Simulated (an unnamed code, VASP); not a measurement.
**KBr in VASP and in the unnamed code**

Contents of POSCAR:

```
KBr
1.0
    0.0000000000      3.2492694200      3.2492694200
    3.2492694200      0.0000000000      3.2492694200
    3.2492694200      3.2492694200      0.0000000000
K Br
1 1
Direct
    0.0000000000      0.0000000000      0.0000000000
    0.5000000000      0.5000000000      0.5000000000
```

The input INCAR.step1:

```
SYSTEM = KBr
ALGO = Normal
EDIFF = 1E-5
ENCUT = 520
GGA = PE
ISIF = 2
ISMEAR = 0
LASPH = .TRUE.
LCHARG = .FALSE.
LREAL = .FALSE.
LWAVE = .TRUE.
NBANDS = 15
NELM = 60
PREC = Accurate
SIGMA = 0.01
```

Contents of INCAR.step2:

```
SYSTEM = KBr
ALGO = Normal
EDIFF = 1E-6
ENCUT = 520
GGA = PE
HFSCREEN = 0.2079
ISIF = 2
ISMEAR = 0
ISTART = 1
LASPH = .TRUE.
LCHARG = .FALSE.
LHFCALC = .TRUE.
LREAL = .FALSE.
LWAVE = .FALSE.
NBANDS = 15
NELM = 60
PREC = Accurate
PRECFOCK = Normal
SIGMA = 0.01
```

File KPOINTS:

```
k-points
0
G
  4 4 4
  0 0 0
```

Input for the unnamed code:

```yaml
crystal:
  lattice:
    - [0.0, 3.24926942, 3.24926942]
    - [3.24926942, 0.0, 3.24926942]
    - [3.24926942, 3.24926942, 0.0]
  atoms:
    - { symbol: K, position: [0.0, 0.0, 0.0] }
    - { symbol: Br, position: [0.5, 0.5, 0.5] }
kpoints:
  mp_grid: { grid: [4, 4, 4] }
  band_path:
    path:
      - [0.0, 0.0, 0.0]
      - [0.5, 0.0, 0.5]
      - [0.625, 0.25, 0.625]
      - [0.375, 0.375, 0.75]
      - [0.5, 0.5, 0.5]
      - [0.5, 0.25, 0.75]
    npoints: 1
hamiltonian:
  xc: hse06
scf:
  occupations: { method: fixed }
  n_extra_bands: 4
output:
  forces: true
  stress: true
  eigenvalues: true
```

Change from the starting cell: hydrostatic strain -1.6%.

Alike in both runs: task single point; functional HSE06; k mesh 4 × 4 × 4; no spin polarisation.

|  | VASP | unnamed code |
| --- | --- | --- |
| version | VASP 6.6.1 | unnamed code |
| potentials or method | VASP PAW PBE potentials, release 64 (K_sv, Br) | plane waves, PAW |
| plane-wave cutoff (eV) | 520 | 420 |
| occupations | gaussian, width 0.01 eV | fixed |
| valence electrons in the cell | 16 | 16 |

|  | VASP | unnamed code | unnamed code less VASP |
| --- | --- | --- | --- |
| gap on the k mesh at the Fermi level (eV) | 5.74 | 5.74 | +0.004 |
| pressure (GPa) | 1.3 | 1.3 | -0.03 |

The unnamed code's warnings: stress exchange threshold loose, stress scf threshold loose.

Time and hardware:

|  | VASP | unnamed code |
| --- | --- | --- |
| wall time | not given | 14 s |
| run on | 1 core | 4 threads |
| processor | AMD EPYC 7R43 (Zen 3) | Arm Neoverse N1 |
| launch command | `mpirun -np 1 vasp_std > vasp.out` | `dft run input.yaml --threads 4 --pin off --max-ram 3686MiB --backend cpu --events-out ev --progress --plain --runs-dir out` |

Each time is that of a single run on a shared host, so it is rough. A run may also have computed things that aren't shown. The unnamed code was a development build. These times show the scale of the cost.
